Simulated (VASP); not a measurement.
Input of a VASP 6.6.1 run:

File INCAR:

```
  ALGO = Normal
  EDIFF = 1E-6
  ENCUT = 520
  GGA = PE
  GGA_COMPAT = False
  ISIF = 2
  ISMEAR = 0
  LASPH = True
  LCHARG = True
  LELF = True
  LREAL = Auto
  LVHAR = True
  LWAVE = False
  NBANDS = 102
  NELECT = 156.0
  NELM = 120
  PREC = Accurate
  SIGMA = 0.01
```

KPOINTS

```
Automatic mesh
0
Gamma
  1 1 1
  0.25 0.25 0.25
```

File POSCAR:

```
GeB17N18
1.0
    7.4650312844      0.0000000000      0.0000000000
   -3.7325156422      6.4649067324      0.0000000000
    0.0000000000      0.0000000000      6.4954828762
B N Ge
17 18 1
Direct
    0.0045336619      0.1668188982      0.2359003122
    0.3264296691      0.1614694946      0.7664104702
    0.0033682361      0.4989106790      0.2384991780
    0.3267742430      0.4995425637      0.7664164044
    0.0035337083      0.8335379619      0.2392271283
    0.3287218989      0.8313273543      0.7958795960
    0.3376324609      0.1677585233      0.2377693209
    0.6604662854      0.1613267088      0.7718386198
    0.3374458963      0.4989876679      0.2368977536
    0.3379567469      0.8335677083      0.2557709232
    0.6602738285      0.8334326758      0.7662593790
    0.6726325168      0.1679292864      0.2377552069
    0.9951338827      0.1647245711      0.7534577837
    0.6708060933      0.4996222230      0.2819331061
    0.9990780399      0.4995825548      0.7733307332
    0.6723322243      0.8334987052      0.2370625197
    0.9985161354      0.8334143588      0.7687017778
    0.2173762392      0.2754373239      0.7513698007
    0.1151427430      0.0561784116      0.2382577423
    0.2185031064      0.6085775380      0.7966583155
    0.1148131503      0.3891242308      0.2376516481
    0.2178123014      0.9421619034      0.7907629351
    0.1151087631      0.7226665755      0.2541024879
    0.5416951162      0.2572846979      0.7504083687
    0.4490153425      0.0565682943      0.2531989603
    0.5414868987      0.6187052748      0.7402590823
    0.4449782417      0.3876168762      0.2278329428
    0.5515364651      0.9421987269      0.7964346466
    0.4487353032      0.7225947736      0.2506099954
    0.8845929621      0.2755509897      0.7567741762
    0.7821118082      0.0561433521      0.2363098415
    0.9023751831      0.6177025902      0.7553996486
    0.7837338981      0.3876222604      0.2290925805
    0.8844198493      0.9423940584      0.7515458890
    0.7838266884      0.7258579337      0.2301668234
    0.6653607340      0.4975676910      0.6037028492
```

Potentials or basis: VASP PAW PBE potentials, release 64 (B, N, Ge_d).

Launch:

```console
$ cat potpaw_PBE.64/B/POTCAR potpaw_PBE.64/N/POTCAR potpaw_PBE.64/Ge_d/POTCAR > POTCAR
$ mpirun -np 1 vasp_std > vasp.out
```

Problem. What does it give for the largest force?

Solution. 0.307 eV/Å.

Forces in eV/Å, atoms in the order of the input:
```
B   -0.202  0.093  0.002
B    0.101 -0.153  0.059
B   -0.188  0.127 -0.001
B    0.228 -0.112 -0.072
B   -0.153  0.124 -0.009
B    0.161 -0.075  0.005
B   -0.152  0.101  0.006
B    0.132 -0.070 -0.019
B   -0.168  0.074  0.001
B   -0.146  0.111  0.003
B    0.198 -0.109 -0.038
B   -0.201  0.100 -0.017
B    0.141 -0.087  0.005
B   -0.105  0.071  0.031
B    0.167 -0.113  0.017
B   -0.132  0.117  0.010
B    0.142 -0.046  0.040
N   -0.121  0.081  0.012
N    0.181 -0.134 -0.034
N   -0.281  0.120 -0.032
N    0.260 -0.102 -0.002
N   -0.170  0.145  0.060
N    0.148 -0.123 -0.002
N    0.003  0.158 -0.083
N    0.119 -0.115 -0.017
N   -0.101  0.049  0.088
N    0.144 -0.099  0.011
N   -0.196  0.096 -0.042
N    0.148 -0.097  0.018
N   -0.140  0.084 -0.029
N    0.221 -0.152  0.026
N   -0.173  0.038 -0.086
N    0.130 -0.080 -0.024
N   -0.109  0.086  0.019
N    0.067 -0.058  0.001
Ge   0.046 -0.050  0.094
```

Caveat: the cell carries a net charge on a neutralising background, which shifts energy and pressure.

Cost: the PBE single point behind this (36 atoms in its input) took 6.9 min of wall time on one MPI rank of Intel Xeon 8481C. The host was shared with other jobs, which can slow a run.
